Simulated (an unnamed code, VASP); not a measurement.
**Two plane-wave programs on NiO**

```
CELL_PARAMETERS angstrom
0.00000 2.11201 2.11201
2.11201 0.00000 2.11201
2.11201 2.11201 0.00000
ATOMIC_POSITIONS crystal
Ni 0.98326 0.00000 0.00000
O 0.50000 0.50000 0.50000
```

Change from the starting cell: all Ni atoms moved +0.050 Å, as atom 1 towards its neighbour atom 1 (Ni) at 2.987 Å.

Alike in both runs: task single point; functional r2SCAN; k mesh 10 × 10 × 10; occupations gaussian, width 0.05 eV; collinear spin; Hubbard terms Ni d U = 6.2 eV.

```csv
,VASP,unnamed code
version,VASP 6.6.1,unnamed code
potentials or method,"VASP PAW PBE potentials, release 64 (Ni, O)","scalar-relativistic, plane waves, PAW"
plane-wave cutoff (eV),520,500
valence electrons in the cell,16,24
```

The unnamed code gave:

```
gap on the k mesh at the Fermi level (eV)                     : 2.73
least direct gap on the mesh (eV)                             : 3.88
pressure (GPa)                                                : 0.3
traceless stress, the component that is largest in VASP (GPa) : -0.37
rms of the force components (eV/Å)                            : 0.166
net moment per atom (μB)                                      : 1.00
size of the moment on the site where the two differ most (μB) : 1.77
```

**Question.** Which values does VASP return?

**Answer.** gap on the k mesh at the Fermi level (eV): 3.19; least direct gap on the mesh (eV): 4.02; pressure (GPa): -8.4; traceless stress, the component that is largest in VASP (GPa): -0.30; rms of the force components (eV/Å): 0.141; net moment per atom (μB): 1.00; size of the moment on the site where the two differ most (μB): 1.88.

VASP's potentials were made for PBE, not for r2SCAN. Site moments also hang on the region over which each program counts them. The programs project onto different local orbitals, so the same U acts differently, and such runs can settle in different states. Atom by atom the forces differ by 0.025 eV/Å (rms over components). VASP's potentials hold 16 valence electrons a cell and the unnamed code's 24, so a difference there can come from the potentials and not from the codes. The unnamed code's warnings: stability check not made.

How long it took:

|  | VASP | unnamed code |
| --- | --- | --- |
| wall time | not given | 239 s |
| run on | 1 core | 1 thread |
| processor | Intel Xeon 8259CL | Intel Xeon at 2.5 GHz (Skylake/Cascade Lake) |
| launch command | `mpirun -np 1 vasp_std > vasp.out` | `dft run input.yaml --threads 1 --pin off --max-ram 2560MiB --backend cpu --events-out ev --progress --plain --runs-dir out` |

Each time is that of a single run on a host shared with other jobs, which can slow it. A run may also have computed things that aren't shown. The unnamed code was a development build.
